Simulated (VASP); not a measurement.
# BN (R3m) in VASP: single point with r2SCAN

Aim: the single point of BN with r2SCAN.

All numbers are computed with VASP 6.6.1; they aren't measurements. Logs are shortened: lines on timing, memory, paths and dates and some standing lists are left out, and cuts for length are marked.

**1. The cell of the first run**

The structure is trigonal, space group R3m (No. 160). The conventional cell has a = 2.502 Å, b = 2.502 Å, c = 10.119 Å, α = 90.00°, β = 90.00°, γ = 120.00°. B (site symmetry 3m) has 3 N at 1.44 Å within 1.9 Å. Within 1.9 Å of N (site symmetry 3m) lie 3 B at 1.44 Å.

**2. Single point, r2SCAN**

File POSCAR:

```
BN
1.0
    1.2511217800      0.7223355000      3.3729344000
   -1.2511217800      0.7223355000      3.3729344000
    0.0000000000     -1.4446710000      3.3729344000
B N
1 1
Direct
    0.9996712000      0.9996712000      0.9996712000
    0.3327618000      0.3327618000      0.3327618000
```

File INCAR.step1:

```
  PREC = Accurate
  ENCUT = 660
  ISMEAR = 0
  SIGMA = 0.01
  LREAL = False
  LASPH = True
  NELM = 120
  NBANDS = 11
  GGA = PE
  ALGO = Normal
  EDIFF = 1E-5
  LWAVE = True
  LCHARG = False
  GGA_COMPAT = False
```

File INCAR.step2:

```
  PREC = Accurate
  ENCUT = 660
  EDIFF = 1E-6
  ISMEAR = 0
  SIGMA = 0.01
  LREAL = False
  LASPH = True
  NELM = 120
  ALGO = Normal
  ISIF = 2
  LWAVE = False
  LCHARG = False
  METAGGA = R2SCAN
  LMIXTAU = True
  NBANDS = 11
  ISTART = 1
  GGA_COMPAT = False
```

File KPOINTS:

```
regular mesh
0
Gamma
  9 9 9
```

Potentials or basis: VASP PAW PBE potentials, release 64 (B, N).

Run with:

```sh
$ cat potpaw_PBE.64/B/POTCAR potpaw_PBE.64/N/POTCAR > POTCAR
$ cp INCAR.step1 INCAR
$ mpirun -np 1 vasp_std > vasp.out
$ cp INCAR.step2 INCAR
$ mpirun -np 1 vasp_std > vasp.out
```

OUTCAR:

```text
PREC = Accurate
   ENCUT = 660
   EDIFF = 1E-6
   ISMEAR = 0
   LREAL = False
   LASPH = True
   NELM = 120
   ISIF = 2
   METAGGA = R2SCAN
   ISTART = 1

 ion  position               nearest neighbor table
   1  1.000  1.000  1.000-   2 1.44   2 1.44   2 1.44
   2  0.333  0.333  0.333-   1 1.44   1 1.44   1 1.44

  LATTYP: Found a trigonal (rhomboedric) cell.
 ALAT       =     3.6692997629
 COS(alpha) =     0.7674786788

  Lattice vectors:

 A1 = (   1.2511217800,   0.7223355000,   3.3729344000)
 A2 = (  -1.2511217800,   0.7223355000,   3.3729344000)
 A3 = (   0.0000000000,  -1.4446710000,   3.3729344000)

Analysis of symmetry for initial positions (statically):
=====================================================================
 Subroutine PRICEL returns:
 Original cell was already a primitive cell.

 Routine SETGRP: Setting up the symmetry group for a
 trigonal (rhombohedral) supercell.

 Subroutine GETGRP returns: Found  6 space group operations
 (whereof  6 operations were pure point group operations)
 out of a pool of 12 trial point group operations.

The static configuration has the point symmetry C_3v.

Analysis of symmetry for dynamics (positions and initial velocities):
=====================================================================
 Subroutine PRICEL returns:
 Original cell was already a primitive cell.

 Routine SETGRP: Setting up the symmetry group for a
 trigonal (rhombohedral) supercell.

 Subroutine GETGRP returns: Found  6 space group operations
 (whereof  6 operations were pure point group operations)
 out of a pool of 12 trial point group operations.

The dynamic configuration has the point symmetry C_3v.

 Subroutine INISYM returns: Found  6 space group operations
 (whereof  6 operations are pure point group operations),
 and found     1 'primitive' translations

----------------------------------------------------------------------------------------

                                     Primitive cell

  volume of cell :      18.2893

  direct lattice vectors                    reciprocal lattice vectors
     1.251121780  0.722335500  3.372934400     0.399641352  0.230733041  0.098825916
    -1.251121780  0.722335500  3.372934400    -0.399641352  0.230733041  0.098825916
     0.000000000 -1.444671000  3.372934400     0.000000000 -0.461466082  0.098825916

  length of vectors
     3.669299763  3.669299763  3.669299765     0.471929559  0.471929559  0.471929557

  position of ions in fractional coordinates (direct lattice)
     0.999671200  0.999671200  0.999671200
     0.332761800  0.332761800  0.332761800

  ion indices of the primitive-cell ions
   primitive index   ion index
                 1           1
                 2           2

----------------------------------------------------------------------------------------

 KPOINTS: regular mesh

Automatic generation of k-mesh.
 Grid dimensions read from file:
 generate k-points for:    9    9    9

 Generating k-lattice:

  Cartesian coordinates                     Fractional coordinates (reciprocal lattice)
     0.044404595  0.025637005  0.010980657     0.111111111  0.000000000  0.000000000
    -0.044404595  0.025637005  0.010980657     0.000000000  0.111111111  0.000000000
     0.000000000 -0.051274009  0.010980657     0.000000000  0.000000000  0.111111111

  Length of vectors
     0.052436618  0.052436618  0.052436617

  Shift w.r.t. Gamma in fractional coordinates (k-lattice)
     0.000000000  0.000000000  0.000000000

 Subroutine IBZKPT returns following result:
 ===========================================

 Found     85 irreducible k-points:

 Following reciprocal coordinates:
            Coordinates               Weight
  0.000000  0.000000  0.000000      1.000000
  0.111111  0.000000  0.000000      6.000000
  0.222222  0.000000  0.000000      6.000000
  0.333333  0.000000  0.000000      6.000000
  0.444444  0.000000  0.000000      6.000000
  0.111111  0.111111  0.000000      6.000000
[... 16 lines left out ...]
 -0.333333  0.333333  0.000000      6.000000
  0.444444  0.444444  0.000000      6.000000
 [... further k-points ...]
   k-points           NKPTS =     85   k-points in BZ     NKDIM =     85   number of bands    NBANDS=     11
   number of dos      NEDOS =    301   number of ions     NIONS =      2
   total plane-waves  NPLWV =  32768
   dimension x,y,z NGX =    32 NGY =   32 NGZ =   32
   dimension x,y,z NGXF=    64 NGYF=   64 NGZF=   64
   ions per type =               1   1
   NGX,Y,Z   is equivalent  to a cutoff of  14.50, 14.50, 14.50 a.u.
   NGXF,Y,Z  is equivalent  to a cutoff of  29.00, 29.00, 29.00 a.u.
 SYSTEM =  unknown system
   PREC   = accura    normal or accurate (medium, high low for compatibility)
   ISTART =      1    job   : 0-new  1-cont  2-samecut
   ICHARG =      0    charge: 1-file 2-atom 10-const
   ISPIN  =      1    spin polarized calculation?
   LNONCOLLINEAR =      F non collinear calculations
   LSORBIT =      F    spin-orbit coupling
   LASPH  =      T    aspherical Exc in radial PAW
   ENCUT  =  660.0 eV  48.51 Ry    6.96 a.u.   7.69  7.69  7.69*2*pi/ulx,y,z
   NELM   =    120;   NELMIN=  2; NELMDL=  0     # of ELM steps
   EDIFF  = 0.1E-05   stopping-criterion for ELM
   LREAL  =      F    real-space projection
   EDIFFG = 0.1E-04   stopping-criterion for IOM
   NSW    =      0    number of steps for IOM
   IBRION =     -1    ionic relax: 0-MD 1-quasi-New 2-CG
   NFREE  =      0    steps in history (QN), initial steepest desc. (CG)
   ISIF   =      2    stress and relaxation
   ISYM   =      2    0-nonsym 1-usesym 2-fastsym
   POTIM  = 0.5000    time-step for ionic-motion
   TEBEG  =    0.0;   TEEND  =   0.0 temperature during run
   PSTRESS=    0.0 pullay stress
   NELECT =       8.0000    total number of electrons
   NUPDOWN=      -1.0000    fix difference up-down
   EMIN   =  10.00;   EMAX   =-10.00  energy-range for DOS
   EFERMI =   0.00;   METHOD = LEGACY
   ISMEAR =     0;   SIGMA  =   0.01  broadening in eV -4-tet -1-fermi 0-gaus
   EFERMI_NEDOS =   21; number of points for ismear=-14 and -15
   IALGO  =     38    algorithm
   IMIX   =      4    mixing-type and parameters
     AMIX     =   0.40;   BMIX     =  1.00
     AMIX_MAG =   1.60;   BMIX_MAG =  1.00
  volume/ion in A,a.u.               =       9.14        61.71
  Fermi-wavevector in a.u.,A,eV,Ry     =   1.242717  2.348395 21.012099  1.544346
  Thomas-Fermi vector in A             =   2.377059
   LORBIT       =      0    0 simple, 1 ext, 2 COOP (PROOUT), +10 PAW based schemes
   METAGGA = R2SCAN    functional components
   LHFCALC =     F    Hartree Fock is set to
   AEXX    =    0.0000 exact exchange contribution
   IVDW    =     0    specifies the selected vdW correction
   LEPSILON=     F    determine dielectric tensor
   LRPA    =     F    only Hartree local field effects (RPA)
 non-spin polarized calculation
 Gauss-broadening in eV      SIGMA  =   0.01
  energy-cutoff  :      660.00
  volume of cell :       18.29
 maximum number of plane-waves:       714
   NGX = 15   NGY = 15   NGZ = 15

 number of electron       8.0000000 magnetization

 Free energy of the ion-electron system (eV)
  ---------------------------------------------------
  ext. energy  EPLUGINS =         0.00000000
  ---------------------------------------------------
  free energy    TOTEN  =       -19.30040639 eV

  energy without entropy =      -19.30040639  energy(sigma->0) =      -19.30040639

 E-fermi :   1.9240     XC(G=0): -10.6386

 val. band max:        1.8734186366   @ k =  -0.3333   0.3333   0.0000
 cond. band min:       6.8223710441   @ k =  -0.4444   0.4444   0.0000
 fundamental gap:      4.9489524074
 Fermi energy:         1.9240361787

 k-point     1 :       0.0000    0.0000    0.0000
  band No.  band energies     occupation
      1     -16.8997      2.00000
      2      -2.4085      2.00000
      3       0.5636      2.00000
      4       0.5636      2.00000
      5       7.4114      0.00000
      6      14.3083      0.00000
      7      14.3083      0.00000
      8      16.3027      0.00000
      9      17.5416      0.00000
     10      29.3454      0.00000
     11      31.2530      0.00000

 k-point     2 :       0.1111    0.0000    0.0000
  band No.  band energies     occupation
      1     -16.6457      2.00000
      2      -2.1326      2.00000
      3      -0.4585      2.00000
      4       0.1074      2.00000
      5       7.9148      0.00000
      6      14.2071      0.00000
      7      15.3901      0.00000
      8      15.3960      0.00000
      9      18.3220      0.00000
     10      28.0542      0.00000
     11      29.7340      0.00000

 k-point     3 :       0.2222    0.0000    0.0000
  band No.  band energies     occupation
      1     -15.9125      2.00000
      2      -2.7778      2.00000
      3      -1.3208      2.00000
      4      -0.8652      2.00000
      5       9.1638      0.00000
      6      13.1610      0.00000
      7      14.0570      0.00000
      8      18.1891      0.00000
      9      19.9461      0.00000
     10      24.5511      0.00000
     11      27.2241      0.00000

 k-point     4 :       0.3333    0.0000    0.0000
  band No.  band energies     occupation
      1     -14.8245      2.00000
      2      -5.2973      2.00000
      3      -1.7660      2.00000
      4      -0.1056      2.00000
      5       9.8903      0.00000
      6      11.4901      0.00000
      7      14.1174      0.00000
      8      20.2345      0.00000
      9      21.7811      0.00000
     10      23.1656      0.00000
     11      25.5037      0.00000

 k-point     5 :       0.4444    0.0000    0.0000
  band No.  band energies     occupation
      1     -13.8010      2.00000
      2      -7.1267      2.00000
      3      -2.2757      2.00000
      4       1.0700      2.00000
      5       8.1467      0.00000
      6      12.3889      0.00000
      7      15.1272      0.00000
      8      18.2864      0.00000
      9      23.0133      0.00000
     10      24.6104      0.00000
     11      24.8307      0.00000
[... 211 lines left out ...]
 k-point    21 :       0.4444    0.3333   -0.0000
  band No.  band energies     occupation
      1     -14.0529      2.00000
      2      -6.1714      2.00000
      3      -2.8194      2.00000
      4       0.1646      2.00000
      5       8.0927      0.00000
      6      13.3565      0.00000
      7      15.5960      0.00000
      8      20.1541      0.00000
      9      21.4708      0.00000
     10      24.4413      0.00000
     11      27.3490      0.00000

 k-point    22 :      -0.4444    0.3333   -0.0000
  band No.  band energies     occupation
      1     -13.3119      2.00000
      2      -6.5221      2.00000
      3      -4.4834      2.00000
      4       1.1815      2.00000
      5       7.3541      0.00000
      6      14.9947      0.00000
      7      16.4019      0.00000
      8      19.1452      0.00000
      9      21.2882      0.00000
     10      23.2616      0.00000
     11      26.0133      0.00000

 k-point    23 :      -0.3333    0.3333    0.0000
  band No.  band energies     occupation
      1     -12.9964      2.00000
      2      -6.2739      2.00000
      3      -5.5761      2.00000
      4       1.8734      2.00000
      5       7.2661      0.00000
      6      14.8577      0.00000
      7      16.2626      0.00000
      8      19.1660      0.00000
      9      21.2118      0.00000
     10      22.7461      0.00000
     11      24.7309      0.00000

 k-point    24 :       0.4444    0.4444    0.0000
  band No.  band energies     occupation
      1     -13.7332      2.00000
      2      -7.0093      2.00000
      3      -2.3324      2.00000
      4       0.4742      2.00000
      5       7.0815      0.00000
      6      12.4941      0.00000
      7      16.4817      0.00000
      8      20.6759      0.00000
      9      23.3167      0.00000
     10      24.5589      0.00000
     11      28.9214      0.00000

 [... further k-points ...]

------------------------ aborting loop because EDIFF is reached ----------------------------------------

  FORCE on cell =-STRESS in cart. coord.  units (eV):
  Direction    XX          YY          ZZ          XY          YZ          ZX
  --------------------------------------------------------------------------------------
  -------------------------------------------------------------------------------------
  Total        0.0041992      0.0041992      0.0291520      0.0000000      0.0000000      0.0000000
  in kB        0.3678605      0.3678605      2.5537656      0.0000000      0.0000000      0.0000000
  external PRESSURE =       1.0964955 kB  Pullay stress =       0.0000000 kB

 VOLUME and BASIS-vectors are now :
 -----------------------------------------------------------------------------
  energy-cutoff  :      660.00
  volume of cell :       18.29
      direct lattice vectors                 reciprocal lattice vectors
     1.251121780  0.722335500  3.372934400     0.399641352  0.230733041  0.098825916
    -1.251121780  0.722335500  3.372934400    -0.399641352  0.230733041  0.098825916
     0.000000000 -1.444671000  3.372934400     0.000000000 -0.461466082  0.098825916

 POSITION                                       TOTAL-FORCE (eV/Angst)
 -----------------------------------------------------------------------------------
      0.00000      0.00000     10.11548         0.000000      0.000000     -0.008071
      0.00000      0.00000      3.36715         0.000000      0.000000      0.008071
 -----------------------------------------------------------------------------------
    total drift:                               -0.000000     -0.000000      0.000062

  FREE ENERGIE OF THE ION-ELECTRON SYSTEM (eV)
  ---------------------------------------------------
  free  energy   TOTEN  =       -19.3004063925 eV

  energy  without entropy=      -19.3004063925  energy(sigma->0) =      -19.30040639
```

Run time: 89 s. Hardware: 1 thread of Intel Xeon Platinum 8259CL at 2.50GHz (Skylake/Cascade Lake), shared host; peak memory 0.19 GiB.

Results:

```
Free energy            : -19.3004 eV
Pressure               : 0.1 GPa
Largest force          : 0.008 eV/Å
Band gap on the k mesh : 4.95 eV (least direct gap 5.39 eV)
```

Forces in eV/Å, atoms in the order of the input:
```
B    0.000  0.000 -0.008
N    0.000  0.000  0.008
```

Stress tensor (GPa, compression positive):
```
0.04 0.00 0.00
0.00 0.04 0.00
0.00 0.00 0.26
```

Caveat: the PAW data sets were made with another functional, which shifts forces and pressure a little.
